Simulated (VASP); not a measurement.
# NbH2 (I4/mmm) in VASP: notebook

The runs below take NbH2 through single point, with PBEsol.

All numbers are computed with VASP 6.6.1; they aren't measurements. Logs are shortened: lines on timing, memory, paths and dates and some standing lists are left out, and cuts for length are marked.

## Step 1: The cell of the first run

It takes space group I4/mmm (No. 139, tetragonal). The conventional cell has a = 3.227 Å, b = 3.227 Å, c = 4.533 Å, α = 90.00°, β = 90.00°, γ = 90.00°. Nb (site symmetry 4/mmm) has 8 H at 1.97 Å within 2.6 Å. Within 2.6 Å of H (site symmetry -4m2) lie 4 Nb at 1.97 Å and 6 H at 2.27 to 2.28 Å.

## Step 2: Single point, PBEsol

File INCAR:

```
  PREC = Accurate
  ENCUT = 500
  EDIFF = 1E-6
  ISMEAR = 1
  SIGMA = 0.15
  LREAL = F
  LASPH = T
  NELM = 120
  ALGO = Normal
  ISIF = 2
  LWAVE = F
  LCHARG = F
  GGA = PS
  NBANDS = 14
  GGA_COMPAT = F
```

File KPOINTS:

```
regular mesh
0
Gamma
  13 13 13
```

File POSCAR:

```
NbH2
1.0
    0.0000000000      2.2815000000      2.2662900000
    2.2815000000      0.0000000000      2.2662900000
    2.2815000000      2.2815000000      0.0000000000
Nb H
1 2
Direct
    0.0000000000      0.0000000000      0.0000000000
    0.2500000000      0.2500000000      0.2500000000
    0.7500000000      0.7500000000      0.7500000000
```

Potentials or basis: VASP PAW PBE potentials, release 64 (Nb_sv, H).

Launch:

```
> cat potpaw_PBE.64/Nb_sv/POTCAR potpaw_PBE.64/H/POTCAR > POTCAR
> mpirun -np 1 vasp_std > vasp.out
```

OUTCAR:

```text
PREC = Accurate
   ENCUT = 500
   EDIFF = 1E-6
   ISMEAR = 1
   LREAL = F
   LASPH = T
   NELM = 120
   ISIF = 2
   GGA = PS

 ion  position               nearest neighbor table
   1  0.000  0.000  0.000-
   2  0.250  0.250  0.250-
   3  0.750  0.750  0.750-

  LATTYP: Found a body centered tetragonal cell.
 ALAT       =     3.2265282426
 C/A-ratio  =     1.4047854720

  Lattice vectors:

 A1 = (   0.0000000000,  -2.2815000000,  -2.2662900000)
 A2 = (   0.0000000000,   2.2815000000,  -2.2662900000)
 A3 = (   2.2815000000,   0.0000000000,   2.2662900000)

Analysis of symmetry for initial positions (statically):
=====================================================================
 Subroutine PRICEL returns:
 Original cell was already a primitive cell.

 Routine SETGRP: Setting up the symmetry group for a
 body centered tetragonal supercell.

 Subroutine GETGRP returns: Found 16 space group operations
 (whereof 16 operations were pure point group operations)
 out of a pool of 16 trial point group operations.

The static configuration has the point symmetry D_4h.

Analysis of symmetry for dynamics (positions and initial velocities):
=====================================================================
 Subroutine PRICEL returns:
 Original cell was already a primitive cell.

 Routine SETGRP: Setting up the symmetry group for a
 body centered tetragonal supercell.

 Subroutine GETGRP returns: Found 16 space group operations
 (whereof 16 operations were pure point group operations)
 out of a pool of 16 trial point group operations.

The dynamic configuration has the point symmetry D_4h.

 Subroutine INISYM returns: Found 16 space group operations
 (whereof 16 operations are pure point group operations),
 and found     1 'primitive' translations

----------------------------------------------------------------------------------------

                                     Primitive cell

  volume of cell :      23.5932

  direct lattice vectors                    reciprocal lattice vectors
     0.000000000  2.281500000  2.266290000    -0.219154065  0.219154065  0.220624898
     2.281500000  0.000000000  2.266290000     0.219154065 -0.219154065  0.220624898
     2.281500000  2.281500000  0.000000000     0.219154065  0.219154065 -0.220624898

  length of vectors
     3.215791133  3.215791133  3.226528243     0.380437057  0.380437057  0.380437057

  position of ions in fractional coordinates (direct lattice)
     0.000000000  0.000000000  0.000000000
     0.250000000  0.250000000  0.250000000
     0.750000000  0.750000000  0.750000000

  ion indices of the primitive-cell ions
   primitive index   ion index
                 1           1
                 2           2
                 3           3

----------------------------------------------------------------------------------------

 KPOINTS: regular mesh

Automatic generation of k-mesh.
 Grid dimensions read from file:
 generate k-points for:   13   13   13

 Generating k-lattice:

  Cartesian coordinates                     Fractional coordinates (reciprocal lattice)
    -0.016858005  0.016858005  0.016971146     0.076923077  0.000000000  0.000000000
     0.016858005 -0.016858005  0.016971146     0.000000000  0.076923077  0.000000000
     0.016858005  0.016858005 -0.016971146     0.000000000  0.000000000  0.076923077

  Length of vectors
     0.029264389  0.029264389  0.029264389

  Shift w.r.t. Gamma in fractional coordinates (k-lattice)
     0.000000000  0.000000000  0.000000000

 Subroutine IBZKPT returns following result:
 ===========================================

 Found    196 irreducible k-points:

 Following reciprocal coordinates:
            Coordinates               Weight
  0.000000  0.000000  0.000000      1.000000
  0.076923 -0.000000  0.000000      8.000000
  0.153846  0.000000  0.000000      8.000000
  0.230769 -0.000000  0.000000      8.000000
  0.307692  0.000000  0.000000      8.000000
  0.384615  0.000000  0.000000      8.000000
[... 16 lines left out ...]
  0.384615  0.153846  0.000000      8.000000
  0.461538  0.153846  0.000000      8.000000
 [... further k-points ...]
   k-points           NKPTS =    196   k-points in BZ     NKDIM =    196   number of bands    NBANDS=     14
   number of dos      NEDOS =    301   number of ions     NIONS =      3
   total plane-waves  NPLWV =  13824
   dimension x,y,z NGX =    24 NGY =   24 NGZ =   24
   dimension x,y,z NGXF=    48 NGYF=   48 NGZF=   48
   ions per type =               1   2
   NGX,Y,Z   is equivalent  to a cutoff of  12.41, 12.41, 12.37 a.u.
   NGXF,Y,Z  is equivalent  to a cutoff of  24.81, 24.81, 24.73 a.u.
 SYSTEM =  unknown system
   PREC   = accura    normal or accurate (medium, high low for compatibility)
   ISTART =      0    job   : 0-new  1-cont  2-samecut
   ICHARG =      2    charge: 1-file 2-atom 10-const
   ISPIN  =      1    spin polarized calculation?
   LNONCOLLINEAR =      F non collinear calculations
   LSORBIT =      F    spin-orbit coupling
   LASPH  =      T    aspherical Exc in radial PAW
   ENCUT  =  500.0 eV  36.75 Ry    6.06 a.u.   5.86  5.86  5.88*2*pi/ulx,y,z
   NELM   =    120;   NELMIN=  2; NELMDL= -5     # of ELM steps
   EDIFF  = 0.1E-05   stopping-criterion for ELM
   LREAL  =      F    real-space projection
   EDIFFG = 0.1E-04   stopping-criterion for IOM
   NSW    =      0    number of steps for IOM
   IBRION =     -1    ionic relax: 0-MD 1-quasi-New 2-CG
   NFREE  =      0    steps in history (QN), initial steepest desc. (CG)
   ISIF   =      2    stress and relaxation
   ISYM   =      2    0-nonsym 1-usesym 2-fastsym
   POTIM  = 0.5000    time-step for ionic-motion
   TEBEG  =    0.0;   TEEND  =   0.0 temperature during run
   PSTRESS=    0.0 pullay stress
   NELECT =      15.0000    total number of electrons
   NUPDOWN=      -1.0000    fix difference up-down
   EMIN   =  10.00;   EMAX   =-10.00  energy-range for DOS
   EFERMI =   0.00;   METHOD = LEGACY
   ISMEAR =     1;   SIGMA  =   0.15  broadening in eV -4-tet -1-fermi 0-gaus
   EFERMI_NEDOS =   21; number of points for ismear=-14 and -15
   IALGO  =     38    algorithm
   IMIX   =      4    mixing-type and parameters
     AMIX     =   0.40;   BMIX     =  1.00
     AMIX_MAG =   1.60;   BMIX_MAG =  1.00
  volume/ion in A,a.u.               =       7.86        53.07
  Fermi-wavevector in a.u.,A,eV,Ry     =   1.407699  2.660165 26.961526  1.981616
  Thomas-Fermi vector in A             =   2.529932
   LORBIT       =      0    0 simple, 1 ext, 2 COOP (PROOUT), +10 PAW based schemes
   GGA     = PS    functional components
   LHFCALC =     F    Hartree Fock is set to
   AEXX    =    0.0000 exact exchange contribution
   IVDW    =     0    specifies the selected vdW correction
   LEPSILON=     F    determine dielectric tensor
   LRPA    =     F    only Hartree local field effects (RPA)
 non-spin polarized calculation
 Methfessel and Paxton  Order N= 1 SIGMA  =   0.15
  energy-cutoff  :      500.00
  volume of cell :       23.59
 maximum number of plane-waves:       612
   NGX = 11   NGY = 11   NGZ = 11

 number of electron      14.9999999 magnetization

 Free energy of the ion-electron system (eV)
  ---------------------------------------------------
  ext. energy  EPLUGINS =         0.00000000
  ---------------------------------------------------
  free energy    TOTEN  =       -18.49149776 eV

  energy without entropy =      -18.49067212  energy(sigma->0) =      -18.49122255

 E-fermi :   9.9159     XC(G=0): -12.1958

 val. band max:        9.9135885208   @ k =  -0.1538   0.0769   0.2308
 cond. band min:       9.9253360704   @ k =  -0.1538   0.2308   0.1538
 fundamental gap:      0.0117475496
 Fermi energy:         9.9159273847

 k-point     1 :       0.0000    0.0000    0.0000
  band No.  band energies     occupation
      1     -45.3778      2.00000
      2     -21.1700      2.00000
      3     -21.1700      2.00000
      4     -21.1653      2.00000
      5      -0.7905      2.00000
      6       8.5377      2.00000
      7       8.5377      2.00000
      8       8.5849      2.00000
      9       8.8534      2.00000
     10      11.1631     -0.00000
     11      11.2465     -0.00000
     12      22.2636      0.00000
     13      23.2144      0.00000
     14      23.2144      0.00000

 k-point     2 :       0.0769   -0.0000    0.0000
  band No.  band energies     occupation
      1     -45.3728      2.00000
      2     -21.2111      2.00000
      3     -21.1753      2.00000
      4     -21.1717      2.00000
      5      -0.6269      2.00000
      6       7.1954      2.00000
      7       8.6204      2.00000
      8       8.6523      2.00000
      9      10.4119     -0.00003
     10      11.0956     -0.00000
     11      11.1748     -0.00000
     12      20.9066      0.00000
     13      23.5375      0.00000
     14      23.6466      0.00000

 k-point     3 :       0.1538    0.0000    0.0000
  band No.  band energies     occupation
      1     -45.3589      2.00000
      2     -21.3274      2.00000
      3     -21.1899      2.00000
      4     -21.1856      2.00000
      5      -0.1694      2.00000
      6       5.9662      2.00000
      7       8.8159      2.00000
      8       8.8522      2.00000
      9      10.9826     -0.00000
     10      11.0472     -0.00000
     11      12.2014     -0.00000
     12      19.4726      0.00000
     13      24.4442      0.00000
     14      24.5563      0.00000
[... 324 lines left out ...]
 k-point    23 :       0.3846    0.1538    0.0000
  band No.  band energies     occupation
      1     -45.3005      2.00000
      2     -21.6955      2.00000
      3     -21.3017      2.00000
      4     -21.2887      2.00000
      5       1.8009      2.00000
      6       4.0312      2.00000
      7       8.3207      2.00000
      8       9.4260      2.00004
      9      11.3078     -0.00000
     10      12.3786     -0.00000
     11      16.2443      0.00000
     12      18.1633      0.00000
     13      19.9984      0.00000
     14      22.1914      0.00000

 k-point    24 :       0.4615    0.1538    0.0000
  band No.  band energies     occupation
      1     -45.2870      2.00000
      2     -21.7864      2.00000
      3     -21.3353      2.00000
      4     -21.2952      2.00000
      5       2.0078      2.00000
      6       4.2788      2.00000
      7       8.0500      2.00000
      8       9.3032      2.00000
      9      12.2372     -0.00000
     10      12.6696     -0.00000
     11      16.1708      0.00000
     12      17.0545      0.00000
     13      19.9652      0.00000
     14      21.6292      0.00000

 [... further k-points ...]

------------------------ aborting loop because EDIFF is reached ----------------------------------------

  FORCE on cell =-STRESS in cart. coord.  units (eV):
  Direction    XX          YY          ZZ          XY          YZ          ZX
  --------------------------------------------------------------------------------------
  -------------------------------------------------------------------------------------
  Total       -0.7329093     -0.7329093     -0.6054525      0.0000000      0.0000000      0.0000000
  in kB      -49.7707744    -49.7707744    -41.1153707      0.0000000      0.0000000      0.0000000
  external PRESSURE =     -46.8856398 kB  Pullay stress =       0.0000000 kB

 VOLUME and BASIS-vectors are now :
 -----------------------------------------------------------------------------
  energy-cutoff  :      500.00
  volume of cell :       23.59
      direct lattice vectors                 reciprocal lattice vectors
     0.000000000  2.281500000  2.266290000    -0.219154065  0.219154065  0.220624898
     2.281500000  0.000000000  2.266290000     0.219154065 -0.219154065  0.220624898
     2.281500000  2.281500000  0.000000000     0.219154065  0.219154065 -0.220624898

 POSITION                                       TOTAL-FORCE (eV/Angst)
 -----------------------------------------------------------------------------------
      0.00000      0.00000      0.00000        -0.000000      0.000000      0.000000
      1.14075      1.14075      1.13315        -0.000000     -0.000000     -0.000000
      3.42225      3.42225      3.39944         0.000000      0.000000     -0.000000
 -----------------------------------------------------------------------------------
    total drift:                               -0.000000      0.000000      0.000000

  FREE ENERGIE OF THE ION-ELECTRON SYSTEM (eV)
  ---------------------------------------------------
  free  energy   TOTEN  =       -18.4914977606 eV

  energy  without entropy=      -18.4906721221  energy(sigma->0) =      -18.49122255
```

Run time: 42 s. Hardware: 1 thread of Intel Xeon (Emerald Rapids), shared host; peak memory 0.19 GiB.

Results:

```
Free energy            : -18.4915 eV
Pressure               : -4.7 GPa
Band gap on the k mesh : zero (an odd number of electrons rules out a gap without spin polarisation)
```

Levels at points of the mesh, in eV from the Fermi level:
| k point | band 3 | band 4 | band 5 | band 6 | band 7 | band 8 | band 9 | band 10 | band 11 | band 12 |
| --- | --- | --- | --- | --- | --- | --- | --- | --- | --- | --- |
| (0.00, 0.00, 0.00) | -31.09 | -31.08 | -10.71 | -1.38 | -1.38 | -1.33 | -1.06 | 1.25 | 1.33 | 12.35 |

Caveat: the cell stands under tension; the PAW data sets were made with another functional, which shifts forces and pressure a little; an odd number of electrons without spin polarisation forces a metal; a magnetic or distorted state may lie lower.

[end of part 1 of 2]
